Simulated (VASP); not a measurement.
# Rh (Fm-3m) in VASP: notebook

The runs below take Rh through single point, with LDA.

Program: VASP 6.6.1. These are calculated values, not measurements. Logs are shortened: lines on timing, memory, paths and dates and some standing lists are left out, and cuts for length are marked.

## Step 1: The cell of the first run

It takes space group Fm-3m (No. 225, cubic). Conventional cell: a = 3.757 Å, b = 3.757 Å, c = 3.757 Å, α = 90.00°, β = 90.00°, γ = 90.00°. Within 3.5 Å of Rh (site symmetry m-3m) lie 12 Rh at 2.66 Å.

## Step 2: Single point, LDA

File INCAR:

```
SYSTEM = Rh
PREC = Accurate ; ENCUT = 500
EDIFF = 1E-6 ; ISMEAR = -1
SIGMA = 0.15 ; LREAL = .FALSE.
LASPH = .TRUE. ; NELM = 120
ALGO = Normal ; ISIF = 2
LWAVE = .FALSE. ; LCHARG = .FALSE.
GGA = CA ; NBANDS = 14
GGA_COMPAT = .FALSE.
```

File KPOINTS:

```
regular mesh
0
G
  20 20 20
  0 0 0
```

File POSCAR:

```
Rh
1.0
    0.0000000000      1.8787345537      1.8787345537
    1.8787345537      0.0000000000      1.8787345537
    1.8787345537      1.8787345537      0.0000000000
Rh
1
Direct
    0.0000000000      0.0000000000      0.0000000000
```

Potentials or basis: VASP PAW LDA potentials, release 64 (Rh_pv).

Run with:

```
$ cat potpaw_LDA.64/Rh_pv/POTCAR > POTCAR
$ mpirun -np 1 vasp_std > vasp.out
```

OUTCAR:

```text
SYSTEM = Rh
   PREC = Accurate
   ENCUT = 500
   EDIFF = 1E-6
   ISMEAR = -1
   LREAL = .FALSE.
   LASPH = .TRUE.
   NELM = 120
   ISIF = 2
   GGA = CA

 ion  position               nearest neighbor table
   1  0.000  0.000  0.000-

  LATTYP: Found a face centered cubic cell.
 ALAT       =     3.7574691074

  Lattice vectors:

 A1 = (   0.0000000000,   1.8787345537,   1.8787345537)
 A2 = (   1.8787345537,   0.0000000000,   1.8787345537)
 A3 = (   1.8787345537,   1.8787345537,   0.0000000000)

Analysis of symmetry for initial positions (statically):
=====================================================================
 Subroutine PRICEL returns:
 Original cell was already a primitive cell.

 Routine SETGRP: Setting up the symmetry group for a
 face centered cubic supercell.

 Subroutine GETGRP returns: Found 48 space group operations
 (whereof 48 operations were pure point group operations)
 out of a pool of 48 trial point group operations.

The static configuration has the point symmetry O_h .

Analysis of symmetry for dynamics (positions and initial velocities):
=====================================================================
 Subroutine PRICEL returns:
 Original cell was already a primitive cell.

 Routine SETGRP: Setting up the symmetry group for a
 face centered cubic supercell.

 Subroutine GETGRP returns: Found 48 space group operations
 (whereof 48 operations were pure point group operations)
 out of a pool of 48 trial point group operations.

The dynamic configuration has the point symmetry O_h .

 Subroutine INISYM returns: Found 48 space group operations
 (whereof 48 operations are pure point group operations),
 and found     1 'primitive' translations

----------------------------------------------------------------------------------------

                                     Primitive cell

  volume of cell :      13.2625

  direct lattice vectors                    reciprocal lattice vectors
     0.000000000  1.878734554  1.878734554    -0.266136586  0.266136586  0.266136586
     1.878734554  0.000000000  1.878734554     0.266136586 -0.266136586  0.266136586
     1.878734554  1.878734554  0.000000000     0.266136586  0.266136586 -0.266136586

  length of vectors
     2.656931886  2.656931886  2.656931886     0.460962089  0.460962089  0.460962089

  position of ions in fractional coordinates (direct lattice)
[... 82 lines left out ...]
   NFREE  =      0    steps in history (QN), initial steepest desc. (CG)
   ISIF   =      2    stress and relaxation
   ISYM   =      2    0-nonsym 1-usesym 2-fastsym
   POTIM  = 0.5000    time-step for ionic-motion
   TEBEG  =    0.0;   TEEND  =   0.0 temperature during run
   PSTRESS=    0.0 pullay stress
   NELECT =      15.0000    total number of electrons
   NUPDOWN=      -1.0000    fix difference up-down
   EMIN   =  10.00;   EMAX   =-10.00  energy-range for DOS
   EFERMI =   0.00;   METHOD = LEGACY
   ISMEAR =    -1;   SIGMA  =   0.15  broadening in eV -4-tet -1-fermi 0-gaus
   EFERMI_NEDOS =   21; number of points for ismear=-14 and -15
   IALGO  =     38    algorithm
   IMIX   =      4    mixing-type and parameters
     AMIX     =   0.40;   BMIX     =  1.00
     AMIX_MAG =   1.60;   BMIX_MAG =  1.00
  volume/ion in A,a.u.               =      13.26        89.50
  Fermi-wavevector in a.u.,A,eV,Ry     =   1.705676  3.223260 39.583838  2.909330
  Thomas-Fermi vector in A             =   2.784852
   LORBIT       =      0    0 simple, 1 ext, 2 COOP (PROOUT), +10 PAW based schemes
   GGA     = CA    functional components
   LHFCALC =     F    Hartree Fock is set to
   AEXX    =    0.0000 exact exchange contribution
   IVDW    =     0    specifies the selected vdW correction
   LEPSILON=     F    determine dielectric tensor
   LRPA    =     F    only Hartree local field effects (RPA)
 non-spin polarized calculation
  energy-cutoff  :      500.00
  volume of cell :       13.26
 maximum number of plane-waves:       345
   NGX =  9   NGY =  9   NGZ =  9

 number of electron      15.0000003 magnetization

 Free energy of the ion-electron system (eV)
  ---------------------------------------------------
  ext. energy  EPLUGINS =         0.00000000
  ---------------------------------------------------
  free energy    TOTEN  =        -8.73000448 eV

  energy without entropy =       -8.63497221  energy(sigma->0) =       -8.68248834

 E-fermi :  12.3773     XC(G=0): -14.5816

 val. band max:       12.3669825816   @ k =   0.3500   0.1000   0.0000
 cond. band min:      12.3830025597   @ k =  -0.3000   0.2500   0.1000
 fundamental gap:      0.0160199780
 Fermi energy:        12.3773462076

 k-point     1 :       0.0000    0.0000    0.0000
  band No.  band energies     occupation
      1     -33.8296      2.00000
      2     -33.8296      2.00000
      3     -33.8296      2.00000
      4       4.0921      2.00000
      5       9.1072      2.00000
      6       9.1072      2.00000
      7       9.1072      2.00000
      8      11.3550      1.99781
      9      11.3550      1.99781
     10      28.3028      0.00000
     11      32.6505      0.00000
     12      33.9137      0.00000
     13      33.9137      0.00000
     14      33.9137      0.00000
[... 377 lines left out ...]
      1     -34.5349      2.00000
      2     -33.9495      2.00000
      3     -33.9214      2.00000
      4       6.1470      2.00000
      5       9.1774      2.00000
      6       9.2675      2.00000
      7      10.6696      1.99998
      8      12.1914      1.55096
      9      12.9854      0.03412
     10      24.0793      0.00000
     11      28.8097      0.00000
     12      32.6519      0.00000
     13      34.4120      0.00000
     14      36.0148      0.00000

 [... further k-points ...]

------------------------ aborting loop because EDIFF is reached ----------------------------------------

  FORCE on cell =-STRESS in cart. coord.  units (eV):
  Direction    XX          YY          ZZ          XY          YZ          ZX
  --------------------------------------------------------------------------------------
  -------------------------------------------------------------------------------------
  Total        0.0795650      0.0795650      0.0795650      0.0000000     -0.0000000     -0.0000000
  in kB        9.6118359      9.6118359      9.6118359      0.0000000     -0.0000000     -0.0000000
  external PRESSURE =       9.6118359 kB  Pullay stress =       0.0000000 kB

 VOLUME and BASIS-vectors are now :
 -----------------------------------------------------------------------------
  energy-cutoff  :      500.00
  volume of cell :       13.26
      direct lattice vectors                 reciprocal lattice vectors
     0.000000000  1.878734554  1.878734554    -0.266136586  0.266136586  0.266136586
     1.878734554  0.000000000  1.878734554     0.266136586 -0.266136586  0.266136586
     1.878734554  1.878734554  0.000000000     0.266136586  0.266136586 -0.266136586

 POSITION                                       TOTAL-FORCE (eV/Angst)
 -----------------------------------------------------------------------------------
      0.00000      0.00000      0.00000         0.000000     -0.000000      0.000000
 -----------------------------------------------------------------------------------
    total drift:                                0.000000      0.000000      0.000000

  FREE ENERGIE OF THE ION-ELECTRON SYSTEM (eV)
  ---------------------------------------------------
  free  energy   TOTEN  =        -8.7300044810 eV

  energy  without entropy=       -8.6349722066  energy(sigma->0) =       -8.68248834
```

OSZICAR:

```text
N       E                     dE             d eps       ncg     rms          rms(c)
DAV:   1     0.117287810132E+03    0.11729E+03   -0.85186E+03  7198   0.112E+03
DAV:   2    -0.771990571243E+01   -0.12501E+03   -0.11956E+03  8038   0.338E+02
DAV:   3    -0.928650279033E+01   -0.15666E+01   -0.15642E+01  8488   0.416E+01
DAV:   4    -0.929210206443E+01   -0.55993E-02   -0.55992E-02  8070   0.256E+00
DAV:   5    -0.929214979249E+01   -0.47728E-04   -0.47727E-04  8356   0.207E-01    0.117E+01
DAV:   6    -0.875800348311E+01    0.53415E+00   -0.85516E-01  7480   0.129E+01    0.406E+00
DAV:   7    -0.873535150294E+01    0.22652E-01   -0.17168E-02  8188   0.160E+00    0.188E+00
DAV:   8    -0.873017252877E+01    0.51790E-02   -0.47656E-03  7630   0.969E-01    0.223E-01
DAV:   9    -0.872999824933E+01    0.17428E-03   -0.17540E-04  7546   0.188E-01    0.470E-02
DAV:  10    -0.873000456651E+01   -0.63172E-05   -0.30202E-06  7984   0.202E-02    0.362E-03
DAV:  11    -0.873000448101E+01    0.85494E-07   -0.25148E-07  3860   0.699E-03
   1 F= -.87300045E+01 E0= -.86824883E+01  d E =-.950323E-01
```

stdout:

```text
POSCAR found type information on POSCAR Rh
 POSCAR found :  1 types and       1 ions
 scaLAPACK will be used
 LDA part: xc-table for (Slater(with rela. corr.)+CA(PZ))
 , standard interpolation
 POSCAR, INCAR and KPOINTS ok, starting setup
 FFT: planning ... GRIDC
 FFT: planning ... GRID_SOFT
 FFT: planning ... GRID
 WAVECAR not read
 entering main loop
```

Wall time 63 s (1 thread of Intel Xeon (Emerald Rapids), shared host); peak memory 0.15 GiB.

What came out:

```
Free energy            : -8.7300 eV
Pressure               : 1.0 GPa
Band gap on the k mesh : zero (an odd number of electrons rules out a gap without spin polarisation)
```

Levels at points of the mesh, in eV from the Fermi level:
```tsv
k point	band 5	band 6	band 7	band 8	band 9	band 10
(0.00, 0.00, 0.00)	-3.27	-3.27	-3.27	-1.02	-1.02	15.93
(0.50, 0.00, 0.00)	-3.35	-3.35	0.64	0.64	0.67	8.98
(0.50, 0.50, 0.00)	-6.31	0.62	1.08	1.08	3.26	12.73
```

## Step 3: Single point, LDA (12.43 Å³/atom)

This run uses another cell than the first one, of 12.43 Å³/atom.

File INCAR:

```
SYSTEM = Rh
PREC = Accurate ; ENCUT = 500
EDIFF = 1E-6 ; ISMEAR = 0
SIGMA = 0.1 ; LREAL = .False.
LASPH = .True. ; NELM = 120
ALGO = Normal ; ISIF = 2
LWAVE = .False. ; LCHARG = .False.
NBANDS = 14 ; GGA_COMPAT = .False.
```

File KPOINTS:

```
Automatic mesh
0
Gamma
  20 20 20
  0 0 0
```

File POSCAR:

```
Rh
1.0
    0.0000000000      1.8385310025      1.8385310025
    1.8385310025      0.0000000000      1.8385310025
    1.8385310025      1.8385310025      0.0000000000
Rh
1
Direct
    0.0000000000      0.0000000000      0.0000000000
```

Potentials or basis: VASP PAW LDA potentials, release 64 (Rh_pv).

Run with:

```
$ cat potpaw_LDA.64/Rh_pv/POTCAR > POTCAR
$ mpirun -np 1 vasp_std > vasp.out
```

It took 28 s on 1 thread of Intel Xeon 8481C, shared host; peak memory 0.15 GiB.

It converged, with:

| Property | Result |
| --- | --- |
| Free energy | -8.6281 eV |
| Pressure | 24.2 GPa |
| Band gap on the k mesh | zero (an odd number of electrons rules out a gap without spin polarisation) |

Levels at points of the mesh, in eV from the Fermi level:
```tsv
k point	band 4	band 5	band 6	band 7	band 8	band 9	band 10	band 11
(0.00, 0.00, 0.00)	-8.79	-3.64	-3.64	-3.64	-1.15	-1.15	15.80	20.07
(0.50, 0.00, 0.00)	-7.07	-3.73	-3.73	0.60	0.69	0.69	9.70	15.36
(0.50, 0.50, 0.00)	-7.37	-6.97	0.68	1.19	1.19	3.36	13.61	13.80
```

Caveat: the cell stands under pressure.

## Step 4: Single point, LDA (12.03 Å³/atom)

This run uses another cell than the first one, of 12.03 Å³/atom.

File INCAR:

```
ALGO = Normal ; EDIFF = 1E-6
ENCUT = 500 ; GGA = CA
GGA_COMPAT = False ; ISIF = 2
ISMEAR = 0 ; LASPH = True
LCHARG = False ; LREAL = False
LWAVE = False ; NBANDS = 14
NELM = 120 ; PREC = Accurate
SIGMA = 0.1
```

File KPOINTS:

```
k-points
0
Gamma
  20 20 20
```

File POSCAR:

```
Rh
1.0
    0.0000000000      1.8187603197      1.8187603197
    1.8187603197      0.0000000000      1.8187603197
    1.8187603197      1.8187603197      0.0000000000
Rh
1
Direct
    0.0000000000      0.0000000000      0.0000000000
```

Run with:

```
$ cat potpaw_LDA.64/Rh_pv/POTCAR > POTCAR
$ mpirun -np 1 vasp_std > vasp.out
```

It took 27 s on 1 thread of Intel Xeon 8481C, shared host; peak memory 0.15 GiB.

The run converged. Its results:

| Property | Result |
| --- | --- |
| Free energy | -8.5498 eV |
| Pressure | 39.4 GPa |
| Band gap on the k mesh | zero (an odd number of electrons rules out a gap without spin polarisation) |

Levels at points of the mesh, in eV from the Fermi level:
| k point | band 3 | band 4 | band 5 | band 6 | band 7 | band 8 | band 9 | band 10 | band 11 | band 12 |
| --- | --- | --- | --- | --- | --- | --- | --- | --- | --- | --- |
| (0.00, 0.00, 0.00) | -46.40 | -9.04 | -3.82 | -3.82 | -3.82 | -1.21 | -1.21 | 15.73 | 19.98 | 21.93 |
| (0.50, 0.00, 0.00) | -46.56 | -7.38 | -3.92 | -3.92 | 0.58 | 0.74 | 0.74 | 10.09 | 15.31 | 19.99 |
| (0.50, 0.50, 0.00) | -46.83 | -7.74 | -7.32 | 0.72 | 1.26 | 1.26 | 3.42 | 14.00 | 14.00 | 14.08 |

Caveat: the cell stands under pressure.

## Step 5: The runs side by side

| cell | smearing | gap on the mesh (eV) | pressure (GPa) |
| --- | --- | --- | --- |
| a = 2.657 Å, angles 60.0°, 1 atom | fermi-dirac 0.15 eV | none | 1.0 |
| a = 2.600 Å, angles 60.0°, 1 atom | gaussian 0.1 eV | none | 24.2 |
| a = 2.572 Å, angles 60.0°, 1 atom | gaussian 0.1 eV | none | 39.4 |

Alike in all rows: task single point; level LDA; potentials or basis VASP PAW LDA potentials, release 64 (Rh_pv); no spin polarisation; k mesh 20 × 20 × 20; cutoff (eV) 500.

Caveats: the cell stands under pressure (at least some runs).

Total energies depend on the potentials used, so only differences within one code and one set of settings carry meaning.
